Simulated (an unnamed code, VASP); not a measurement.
## Two plane-wave programs on Cd3CuO

```
Cd Cu O
1.0
     3.18025   -0.00009   -0.00032
    -0.00020    6.38597   -0.00056
     0.00372    0.00387    8.46979
Cd Cu O
6 2 2
Direct
  0.50097 0.26172 0.41982
  0.49943 0.73798 0.41913
  0.99984 0.00048 0.07637
  0.99999 0.49992 0.05622
  0.00007 0.50010 0.68510
  0.00015 0.99949 0.64629
  0.50004 0.21496 0.85225
  0.49979 0.78481 0.85272
  0.50126 0.25413 0.15669
  0.49846 0.74640 0.15581
```

Change from the starting cell: cell x2, atoms moved at random (sigma 0.05 Å) and cell strained at random (1.5 %), then relaxed without symmetry.

Alike in both runs: functional PBE; k mesh 8 × 4 × 4; occupations gaussian, width 0.2 eV; no spin polarisation.

The unnamed code relaxed the structure, and its values are those at the end. VASP's run is a single point on that final structure, the one shown.

|  | VASP | unnamed code |
| --- | --- | --- |
| version | VASP 6.6.1 | unnamed code |
| potentials or method | VASP PAW PBE potentials, release 64 (Cd, Cu, O) | scalar-relativistic, plane waves, PAW |
| plane-wave cutoff (eV) | 600 | 420 |
| valence electrons in the cell | 106 | 170 |

```csv
,VASP,unnamed code,unnamed code less VASP
gap on the k mesh at the Fermi level (eV),none,none,-
pressure (GPa),0.5,-0.1,-0.56
rms of the force components (eV/Å),0.021,0.005,-0.0167
```

A gap of «none» marks a metal or a gap that the smearing closes. VASP's potentials hold 106 valence electrons a cell and the unnamed code's 170, so a difference there can come from the potentials and not from the codes.

Cost of the runs:

|  | unnamed code | VASP |
| --- | --- | --- |
| wall time | 295 s | not given |
| run on | 1 thread | 1 core |
| processor | AMD EPYC 9R45 (Zen 5) | AMD EPYC 9755 |
| launch command | `dft run input.yaml --threads 1 --pin off --max-ram 2560MiB --backend cpu --events-out ev --progress --plain --runs-dir out` | `mpirun -np 1 vasp_std > vasp.out` |

Each run was timed once on a host shared with other jobs, which can slow it. The unnamed code's time covers its whole relaxation, of 7 steps. The unnamed code was a development build.
